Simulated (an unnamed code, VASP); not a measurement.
**LiOs2: VASP beside the unnamed code**

```
Li Os
1.0
     2.76100    0.00017    0.00142
    -0.00025    3.70697    0.03037
    -0.00406   -0.06513    7.94067
Li Os
2 4
Direct
  0.41666 0.08330 0.00000
  0.91665 0.58334 0.50000
  0.91665 0.58337 0.17741
  0.91665 0.58330 0.82259
  0.41669 0.08338 0.32256
  0.41668 0.08330 0.67744
```

Change from the starting cell: the structure that the rattled cell fell into.

Alike in both runs: functional PBE; k mesh 6 × 4 × 2; occupations gaussian, width 0.1 eV; no spin polarisation.

The unnamed code relaxed the structure, and its values are those at the end. VASP's run is a single point on that final structure, the one shown.

```csv
,VASP,unnamed code
version,VASP 6.6.1,unnamed code
potentials or method,"VASP PAW PBE potentials, release 64 (Li_sv, Os)","scalar-relativistic, plane waves, PAW"
plane-wave cutoff (eV),520,420
valence electrons in the cell,38,70
```

|  | VASP | unnamed code | unnamed code less VASP |
| --- | --- | --- | --- |
| gap on the k mesh at the Fermi level (eV) | none | none | - |
| rms of the force components (eV/Å) | 0.010 | 0.002 | -0.0076 |

A gap of «none» marks a metal or a gap that the smearing closes. VASP's potentials hold 38 valence electrons a cell and the unnamed code's 70, so a difference there can come from the potentials and not from the codes.

The k mesh is coarse, so the values compare programs but aren't converged. Neither program's run includes spin-orbit coupling. Noted on VASP's run: the cutoff is under 1.25 times that of the potentials, so the pressure is a little rough.

Cost of the runs:

- unnamed code: 146 s of wall time on 1 thread of an AMD EPYC 7B13 (Zen 3), started by `dft run input.yaml --threads 1 --pin off --max-ram 2560MiB --backend cpu --events-out ev --progress --plain --runs-dir out`.

Each time is that of a single run on a host shared with other jobs, which can slow it. The unnamed code's time covers its whole relaxation, of 20 steps. The unnamed code was a development build.
